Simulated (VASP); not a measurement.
A run of VASP 6.6.1 is set up as follows.

File INCAR:

```
PREC = Accurate ; ENCUT = 600
EDIFF = 1E-6 ; ISMEAR = 0
SIGMA = 0.15 ; LREAL = F
LASPH = T ; NELM = 100
ALGO = Normal ; ISIF = 3
LWAVE = F ; LCHARG = F
GGA = PE ; IBRION = 2
NSW = 36 ; EDIFFG = -0.08
```

KPOINTS

```
Automatic mesh
0
Gamma
  3 3 1
```

File POSCAR:

```
Cd3SeS2
1.0
    4.1900000000      0.0000000000      0.0000000000
   -2.0950000000      3.6286464400      0.0000000000
    0.0000000000      0.0000000000     20.4900000000
Cd Se S
6 2 4
Direct
    0.6666666700      0.3333333300      0.5000000000
    0.6666666700      0.3333333300      0.1666700000
    0.3333333300      0.6666666700      0.3333300000
    0.3333333300      0.6666666700      0.0000000000
    0.6666666700      0.3333333300      0.8333300000
    0.3333333300      0.6666666700      0.6666700000
    0.6666666700      0.3333333300      0.6250000000
    0.3333333300      0.6666666700      0.1250000000
    0.6666666700      0.3333333300      0.2916700000
    0.3333333300      0.6666666700      0.4583300000
    0.6666666700      0.3333333300      0.9583300000
    0.3333333300      0.6666666700      0.7916700000
```

Potentials or basis: VASP PAW PBE potentials, release 64 (Cd, Se, S).

Run with:

```bash
$ cat potpaw_PBE.64/Cd/POTCAR potpaw_PBE.64/Se/POTCAR potpaw_PBE.64/S/POTCAR > POTCAR
$ mpirun -np 1 vasp_std > vasp.out
```

Task: Predict the relaxed volume.

Result: 27.60 Å³/atom.

Task: Estimate the relaxed cell.

Result: a = 4.290 Å, b = 4.290 Å, c = 20.774 Å, α = 90.00°, β = 90.00°, γ = 120.00°.

Task: Estimate the space group after relaxing (to 0.1 Å).

Result: P6_3mc (No. 186).

The path:
```
step  energy change (eV)  largest force (eV/Å)  pressure (GPa)  volume (Å³)
   1              0.0000                0.6274            3.60       311.53
   2             -0.2477                0.3072           -1.00       338.54
   3             -0.2607                0.3573           -0.25       333.23
   4             -0.2861                0.2643           -0.15       332.38
   5             -0.3129                0.3102            0.14       330.14
   6             -0.3258                0.0883           -0.04       331.03
   7             -0.3260                0.0686           -0.06       331.15
```

Caveat: the k points lie up to 0.56 Å⁻¹ apart in the final cell; the relaxation stopped at a loose force limit of 0.08 eV/Å, so its end isn't a converged minimum.

Timing: the PBE cell relaxation behind this (12 atoms in its input) took 6.9 min on one MPI rank of AMD EPYC 9R45 (Zen 5). The host was shared, so the time is rough.
